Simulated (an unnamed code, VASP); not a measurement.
# ZrN: VASP beside the unnamed code

```
Zr N
1.0
     3.24895    0.00000    0.00000
     0.00000    3.24895    0.00000
     0.00000    0.00000   22.89210
Zr N
4 4
Direct
  0.00000 0.00000 0.35449
  0.50000 0.50000 0.45143
  0.00000 0.00000 0.54857
  0.50000 0.50000 0.64551
  0.50000 0.50000 0.34795
  0.00000 0.00000 0.44779
  0.50000 0.50000 0.55221
  0.00000 0.00000 0.65205
```

Alike in both runs: task single point; functional RPBE; k mesh 10 × 10 × 1; occupations fermi-dirac, width 0.05 eV; no spin polarisation.

```csv
,VASP,unnamed code
version,VASP 6.6.1,unnamed code
potentials or method,"VASP PAW PBE potentials, release 64 (Zr_sv, N), cutoff 520 eV","all-electron LAPW, scalar-relativistic"
```

The unnamed code gave:

- gap on the k mesh at the Fermi level (eV): none
- rms of the force components (eV/Å): 0.051

Problem. What did VASP give for the same quantities?

Solution. gap on the k mesh at the Fermi level (eV): none; rms of the force components (eV/Å): 0.057.

VASP's potentials were made for PBE, not for RPBE. A gap of «none» marks a metal or a gap that the smearing closes. The unnamed code ran all-electron here, and VASP with PAW potentials. The unnamed code's warnings: vacuum below fermi.

Cost of the runs:

- unnamed code: 84 s of wall time on 3 threads of an Intel Xeon 6975P-C (Granite Rapids), started by `dft run input.yaml --threads 3 --pin off --max-ram 8192MiB --backend cpu --events-out ev --progress --plain --runs-dir out`.

Each time is that of a single run on a shared host, so it is rough. A run may also have computed things that aren't shown. The unnamed code was a development build.
